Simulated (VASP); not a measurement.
# TePb (Fm-3m) in VASP: single point with PBE

Aim: the single point of TePb with PBE.

Everything below comes from runs of VASP 6.6.1. Logs are shortened: lines on timing, memory, paths and dates and some standing lists are left out, and cuts for length are marked.

**1. The cell of the first run**

Symmetry: Fm-3m, No. 225, cubic system. Conventional cell: a = 6.536 Å, b = 6.536 Å, c = 6.536 Å, α = 90.00°, β = 90.00°, γ = 90.00°. Pb (site symmetry m-3m) has 6 Te at 3.27 Å within 4.3 Å. Te (site symmetry m-3m) has 6 Pb at 3.27 Å within 4.3 Å.

**2. Single point, PBE**

INCAR

```
SYSTEM = TePb
ALGO = Normal ; EDIFF = 1E-6
ENCUT = 500 ; GGA = PE
GGA_COMPAT = .False. ; ISIF = 2
ISMEAR = 0 ; LASPH = .True.
LCHARG = .True. ; LELF = .True.
LREAL = .False. ; LVHAR = .True.
LWAVE = .False. ; NBANDS = 17
NELM = 120 ; PREC = Accurate
SIGMA = 0.01
```

KPOINTS

```
k-points
0
Gamma
  8 8 8
  0 0 0
```

POSCAR

```
TePb
1.0
    0.0000000000      3.2678368520      3.2678368520
    3.2678368520      0.0000000000      3.2678368520
    3.2678368520      3.2678368520      0.0000000000
Pb Te
1 1
Direct
    0.0000000000      0.0000000000      0.0000000000
    0.5000000000      0.5000000000      0.5000000000
```

Potentials or basis: VASP PAW PBE potentials, release 64 (Pb_d, Te).

On the command line:

```sh
> cat potpaw_PBE.64/Pb_d/POTCAR potpaw_PBE.64/Te/POTCAR > POTCAR
> mpirun -np 1 vasp_std > vasp.out
```

OUTCAR:

```text
SYSTEM = TePb
   EDIFF = 1E-6
   ENCUT = 500
   GGA = PE
   ISIF = 2
   ISMEAR = 0
   LASPH = .True.
   LREAL = .False.
   NELM = 120
   PREC = Accurate

 ion  position               nearest neighbor table
   1  0.000  0.000  0.000-   2 3.27   2 3.27   2 3.27   2 3.27   2 3.27   2 3.27
   2  0.500  0.500  0.500-   1 3.27   1 3.27   1 3.27   1 3.27   1 3.27   1 3.27

  LATTYP: Found a face centered cubic cell.
 ALAT       =     6.5356737040

  Lattice vectors:

 A1 = (   0.0000000000,   3.2678368520,   3.2678368520)
 A2 = (   3.2678368520,   0.0000000000,   3.2678368520)
 A3 = (   3.2678368520,   3.2678368520,   0.0000000000)

Analysis of symmetry for initial positions (statically):
=====================================================================
 Subroutine PRICEL returns:
 Original cell was already a primitive cell.

 Routine SETGRP: Setting up the symmetry group for a
 face centered cubic supercell.

 Subroutine GETGRP returns: Found 48 space group operations
 (whereof 48 operations were pure point group operations)
 out of a pool of 48 trial point group operations.

The static configuration has the point symmetry O_h .

Analysis of symmetry for dynamics (positions and initial velocities):
=====================================================================
 Subroutine PRICEL returns:
 Original cell was already a primitive cell.

 Routine SETGRP: Setting up the symmetry group for a
 face centered cubic supercell.

 Subroutine GETGRP returns: Found 48 space group operations
 (whereof 48 operations were pure point group operations)
 out of a pool of 48 trial point group operations.

The dynamic configuration has the point symmetry O_h .

 Subroutine INISYM returns: Found 48 space group operations
 (whereof 48 operations are pure point group operations),
 and found     1 'primitive' translations

----------------------------------------------------------------------------------------

                                     Primitive cell

  volume of cell :      69.7929

  direct lattice vectors                    reciprocal lattice vectors
     0.000000000  3.267836852  3.267836852    -0.153006415  0.153006415  0.153006415
     3.267836852  0.000000000  3.267836852     0.153006415 -0.153006415  0.153006415
     3.267836852  3.267836852  0.000000000     0.153006415  0.153006415 -0.153006415

  length of vectors
     4.621419196  4.621419196  4.621419196     0.265014884  0.265014884  0.265014884

  position of ions in fractional coordinates (direct lattice)
     0.000000000  0.000000000  0.000000000
     0.500000000  0.500000000  0.500000000

  ion indices of the primitive-cell ions
   primitive index   ion index
                 1           1
                 2           2

----------------------------------------------------------------------------------------

 KPOINTS: k-points

Automatic generation of k-mesh.
 Grid dimensions read from file:
 generate k-points for:    8    8    8

 Generating k-lattice:

  Cartesian coordinates                     Fractional coordinates (reciprocal lattice)
    -0.019125802  0.019125802  0.019125802     0.125000000  0.000000000  0.000000000
     0.019125802 -0.019125802  0.019125802     0.000000000  0.125000000  0.000000000
     0.019125802  0.019125802 -0.019125802     0.000000000  0.000000000  0.125000000

  Length of vectors
     0.033126860  0.033126860  0.033126860

  Shift w.r.t. Gamma in fractional coordinates (k-lattice)
     0.000000000  0.000000000  0.000000000

 Subroutine IBZKPT returns following result:
 ===========================================

 Found     29 irreducible k-points:

 Following reciprocal coordinates:
            Coordinates               Weight
  0.000000  0.000000  0.000000      1.000000
  0.125000  0.000000  0.000000      8.000000
  0.250000  0.000000  0.000000      8.000000
  0.375000  0.000000  0.000000      8.000000
  0.500000  0.000000  0.000000      4.000000
  0.125000  0.125000  0.000000      6.000000
[... 16 lines left out ...]
  0.500000  0.250000  0.125000     48.000000
 -0.375000  0.250000  0.125000     24.000000
 [... further k-points ...]
   k-points           NKPTS =     29   k-points in BZ     NKDIM =     29   number of bands    NBANDS=     17
   number of dos      NEDOS =    301   number of ions     NIONS =      2
   total plane-waves  NPLWV =  46656
   dimension x,y,z NGX =    36 NGY =   36 NGZ =   36
   dimension x,y,z NGXF=    72 NGYF=   72 NGZF=   72
   ions per type =               1   1
   NGX,Y,Z   is equivalent  to a cutoff of  12.95, 12.95, 12.95 a.u.
   NGXF,Y,Z  is equivalent  to a cutoff of  25.90, 25.90, 25.90 a.u.
 SYSTEM =  TePb
   PREC   = accura    normal or accurate (medium, high low for compatibility)
   ISTART =      0    job   : 0-new  1-cont  2-samecut
   ICHARG =      2    charge: 1-file 2-atom 10-const
   ISPIN  =      1    spin polarized calculation?
   LNONCOLLINEAR =      F non collinear calculations
   LSORBIT =      F    spin-orbit coupling
   LASPH  =      T    aspherical Exc in radial PAW
   ENCUT  =  500.0 eV  36.75 Ry    6.06 a.u.   8.43  8.43  8.43*2*pi/ulx,y,z
   NELM   =    120;   NELMIN=  2; NELMDL= -5     # of ELM steps
   EDIFF  = 0.1E-05   stopping-criterion for ELM
   LREAL  =      F    real-space projection
   EDIFFG = 0.1E-04   stopping-criterion for IOM
   NSW    =      0    number of steps for IOM
   IBRION =     -1    ionic relax: 0-MD 1-quasi-New 2-CG
   NFREE  =      0    steps in history (QN), initial steepest desc. (CG)
   ISIF   =      2    stress and relaxation
   ISYM   =      2    0-nonsym 1-usesym 2-fastsym
   POTIM  = 0.5000    time-step for ionic-motion
   TEBEG  =    0.0;   TEEND  =   0.0 temperature during run
   PSTRESS=    0.0 pullay stress
   NELECT =      20.0000    total number of electrons
   NUPDOWN=      -1.0000    fix difference up-down
   EMIN   =  10.00;   EMAX   =-10.00  energy-range for DOS
   EFERMI =   0.00;   METHOD = LEGACY
   ISMEAR =     0;   SIGMA  =   0.01  broadening in eV -4-tet -1-fermi 0-gaus
   EFERMI_NEDOS =   21; number of points for ismear=-14 and -15
   IALGO  =     38    algorithm
   IMIX   =      4    mixing-type and parameters
     AMIX     =   0.40;   BMIX     =  1.00
     AMIX_MAG =   1.60;   BMIX_MAG =  1.00
  volume/ion in A,a.u.               =      34.90       235.49
  Fermi-wavevector in a.u.,A,eV,Ry     =   1.079314  2.039608 15.849680  1.164919
  Thomas-Fermi vector in A             =   2.215276
   LORBIT       =      0    0 simple, 1 ext, 2 COOP (PROOUT), +10 PAW based schemes
   GGA     = PE    functional components
   LHFCALC =     F    Hartree Fock is set to
   AEXX    =    0.0000 exact exchange contribution
   IVDW    =     0    specifies the selected vdW correction
   LEPSILON=     F    determine dielectric tensor
   LRPA    =     F    only Hartree local field effects (RPA)
 non-spin polarized calculation
 Gauss-broadening in eV      SIGMA  =   0.01
  energy-cutoff  :      500.00
  volume of cell :       69.79
 maximum number of plane-waves:      1807
 NGX is ok and might be reduce to    36
   NGX = 17   NGY = 17   NGZ = 17

 number of electron      20.0000002 magnetization

 Free energy of the ion-electron system (eV)
  ---------------------------------------------------
  ext. energy  EPLUGINS =         0.00000000
  ---------------------------------------------------
  free energy    TOTEN  =        -7.52095429 eV

  energy without entropy =       -7.52095429  energy(sigma->0) =       -7.52095429

 E-fermi :   5.2821     XC(G=0):  -9.1479

 val. band max:        5.1868209539   @ k =   0.5000   0.0000   0.0000
 cond. band min:       5.9908727961   @ k =   0.5000   0.0000   0.0000
 fundamental gap:      0.8040518422
 Fermi energy:         5.2821488155

 k-point     1 :       0.0000    0.0000    0.0000
  band No.  band energies     occupation
      1     -11.4770      2.00000
      2     -11.4770      2.00000
      3     -11.4704      2.00000
      4     -11.4704      2.00000
      5     -11.4704      2.00000
      6      -6.5497      2.00000
[... 9 lines left out ...]
     16      11.0661      0.00000
     17      12.6590      0.00000

 k-point     2 :       0.1250    0.0000    0.0000
  band No.  band energies     occupation
      1     -11.4786      2.00000
      2     -11.4786      2.00000
      3     -11.4700      2.00000
      4     -11.4684      2.00000
      5     -11.4684      2.00000
      6      -6.4223      2.00000
[... 9 lines left out ...]
     16      11.3509      0.00000
     17      13.5736      0.00000

 k-point     3 :       0.2500    0.0000    0.0000
  band No.  band energies     occupation
      1     -11.4830      2.00000
      2     -11.4830      2.00000
      3     -11.4691      2.00000
      4     -11.4631      2.00000
      5     -11.4631      2.00000
      6      -6.0566      2.00000
[... 9 lines left out ...]
     16      12.1301      0.00000
     17      15.3527      0.00000

 k-point     4 :       0.3750    0.0000    0.0000
  band No.  band energies     occupation
      1     -11.4877      2.00000
      2     -11.4877      2.00000
      3     -11.4683      2.00000
      4     -11.4575      2.00000
      5     -11.4575      2.00000
      6      -5.5354      2.00000
[... 9 lines left out ...]
     16      13.3245      0.00000
     17      15.7594      0.00000
[... 343 lines left out ...]
      1     -11.4951      2.00000
      2     -11.4779      2.00000
      3     -11.4712      2.00000
      4     -11.4597      2.00000
      5     -11.4585      2.00000
      6      -5.7578      2.00000
[... 9 lines left out ...]
     16      13.7987      0.00000
     17      14.1738      0.00000

 k-point    23 :       0.5000    0.2500    0.1250
  band No.  band energies     occupation
      1     -11.4996      2.00000
      2     -11.4815      2.00000
      3     -11.4679      2.00000
      4     -11.4583      2.00000
      5     -11.4549      2.00000
      6      -5.2994      2.00000
[... 9 lines left out ...]
     16      14.1028      0.00000
     17      15.1565      0.00000

 k-point    24 :      -0.3750    0.2500    0.1250
  band No.  band energies     occupation
      1     -11.5011      2.00000
      2     -11.4835      2.00000
      3     -11.4648      2.00000
      4     -11.4600      2.00000
      5     -11.4530      2.00000
      6      -5.0311      2.00000
[... 9 lines left out ...]
     16      14.9777      0.00000
     17      15.2654      0.00000

 [... further k-points ...]
[... 5 lines left out ...]
  --------------------------------------------------------------------------------------
  -------------------------------------------------------------------------------------
  Total        0.2446356      0.2446356      0.2446356      0.0000000      0.0000000     -0.0000000
  in kB        5.6158964      5.6158964      5.6158964      0.0000000      0.0000000     -0.0000000
  external PRESSURE =       5.6158964 kB  Pullay stress =       0.0000000 kB

 VOLUME and BASIS-vectors are now :
 -----------------------------------------------------------------------------
  energy-cutoff  :      500.00
  volume of cell :       69.79
      direct lattice vectors                 reciprocal lattice vectors
     0.000000000  3.267836852  3.267836852    -0.153006415  0.153006415  0.153006415
     3.267836852  0.000000000  3.267836852     0.153006415 -0.153006415  0.153006415
     3.267836852  3.267836852  0.000000000     0.153006415  0.153006415 -0.153006415

 POSITION                                       TOTAL-FORCE (eV/Angst)
 -----------------------------------------------------------------------------------
      0.00000      0.00000      0.00000         0.000000     -0.000000      0.000000
      3.26784      3.26784      3.26784        -0.000000      0.000000     -0.000000
 -----------------------------------------------------------------------------------
    total drift:                               -0.000000      0.000000      0.000000

  FREE ENERGIE OF THE ION-ELECTRON SYSTEM (eV)
  ---------------------------------------------------
  free  energy   TOTEN  =        -7.5209542886 eV

  energy  without entropy=       -7.5209542886  energy(sigma->0) =       -7.52095429
```

Run time: 63 s. Hardware: 1 thread of Intel Xeon 8259CL, shared host; peak memory 0.21 GiB.

Results:

```
Free energy            : -7.5210 eV
Pressure               : 0.6 GPa
Band gap on the k mesh : 0.80 eV, direct
```

Levels at points of the mesh, in eV from the valence-band top:
| k point | band 8 | band 9 | band 10 | band 11 | band 12 | band 13 |
| --- | --- | --- | --- | --- | --- | --- |
| (0.00, 0.00, 0.00) | -1.21 | -1.21 | -1.21 | 4.04 | 4.04 | 4.04 |
| (0.50, 0.00, 0.00) | -0.78 | -0.78 | 0.00 | 0.80 | 1.36 | 1.36 |
| (0.50, 0.50, 0.00) | -4.23 | -2.60 | -2.60 | 3.44 | 5.36 | 5.36 |

Caveat: spin-orbit coupling is left out, which moves the levels of the heavy elements. A k mesh can miss the band edges.
